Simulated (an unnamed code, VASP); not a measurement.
# Two plane-wave programs on Al3N2

```
Al N
1.0
     5.26375    0.00000    0.00000
     0.00000    2.78120    0.00000
    -0.76652    0.00000    7.90076
Al N
6 4
Direct
  0.75368 0.25000 0.97108
  0.24632 0.75000 0.02892
  0.40615 0.75000 0.71169
  0.89987 0.75000 0.63175
  0.59385 0.25000 0.28831
  0.10013 0.25000 0.36825
  0.31828 0.75000 0.27754
  0.82760 0.75000 0.38506
  0.17240 0.25000 0.61494
  0.68172 0.25000 0.72246
```

Change from the starting cell: the structure that the rattled cell fell into.

Alike in both runs: task single point; functional PBE; k mesh 4 × 6 × 2; occupations gaussian, width 0.1 eV; collinear spin.

```csv
,VASP,unnamed code
version,VASP 6.6.1,unnamed code
potentials or method,"VASP PAW PBE potentials, release 64 (Al, N)","scalar-relativistic, plane waves, PAW"
plane-wave cutoff (eV),600,420
valence electrons in the cell,38,38
```

|  | VASP | unnamed code | unnamed code less VASP |
| --- | --- | --- | --- |
| gap on the k mesh at the Fermi level (eV) | none | none | - |
| pressure (GPa) | -0.3 | 0.0 | +0.28 |
| traceless stress, the component that is largest in VASP (GPa) | -0.18 | -0.17 | +0.012 |
| rms of the force components (eV/Å) | 0.008 | 0.008 | +0.0003 |
| net moment per atom (μB) | 0.00 | 0.00 | 0.000 |

Atom by atom the forces differ by 0.003 eV/Å (rms over components). A gap of «none» marks a metal or a gap that the smearing closes. The unnamed code's warnings: seeded moment not kept.

The k mesh is coarse, so the values compare programs but aren't converged.

Time and hardware:

- unnamed code: 21 s of wall time on 1 thread of an Arm Neoverse V1, started by `dft run input.yaml --threads 1 --pin off --max-ram 2560MiB --backend cpu --events-out ev --progress --plain --runs-dir out`.

Each run was timed once on a shared host, so it is rough. A run may also have computed things that aren't shown. The unnamed code was a development build.
